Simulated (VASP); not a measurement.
Runs of VASP 6.6.1 on SnO. It takes space group Pm-3m (No. 221, cubic). Conventional cell: a = 3.103 Å, b = 3.103 Å, c = 3.103 Å, α = 90.00°, β = 90.00°, γ = 90.00°. Within 3.5 Å of Sn (site symmetry m-3m) lie 8 O at 2.69 Å and 6 Sn at 3.10 Å. Within 3.5 Å of O (site symmetry m-3m) lie 8 Sn at 2.69 Å and 6 O at 3.10 Å. 

```csv
level,smearing,share of exact exchange,screening parameter,gap on the mesh (eV),pressure (GPa)
PBE-based screened hybrid with 40 % exact exchange,gaussian 0.01 eV,0.4,0.3 1/Å,1.22,(a)
HSE06,fermi-dirac 0.05 eV,0.25,0.2079 1/Å,1.15,-0.9
HSE06,methfessel-paxton 0.2 eV,0.25,0.2079 1/Å,1.15,-0.9
PBE-based screened hybrid with 35 % exact exchange,gaussian 0.01 eV,0.35,0.5 1/Å,0.94,-1.0
HSE06,gaussian 0.01 eV,0.25,0.2079 1/Å,1.15,-0.9
```

Alike in all rows: task single point; potentials or basis VASP PAW PBE potentials, release 64 (Sn_d, O); no spin polarisation; cell as given; k mesh 4 × 4 × 4; cutoff (eV) 520.

Problem. Estimate the missing entries.

Solution. (a) -2.6.

Caveats: all runs use coarse meshes; the structure was generated, so it needn't be the stable form of SnO; the PAW data sets were made with another functional, which shifts forces and pressure a little; spin-orbit coupling is left out, which moves the levels of the heavy elements.

A k mesh can miss the band edges, and the runs leave out spin-orbit coupling on Sn.

Time and hardware: 5 timed runs behind this (inputs of 2 atoms) took 4.5 to 8.4 min of wall time each (median 7.1 min), on one MPI rank of Intel Xeon 8481C. Launch command: `mpirun -np 1 vasp_std > vasp.out`. The hosts were shared with other jobs.
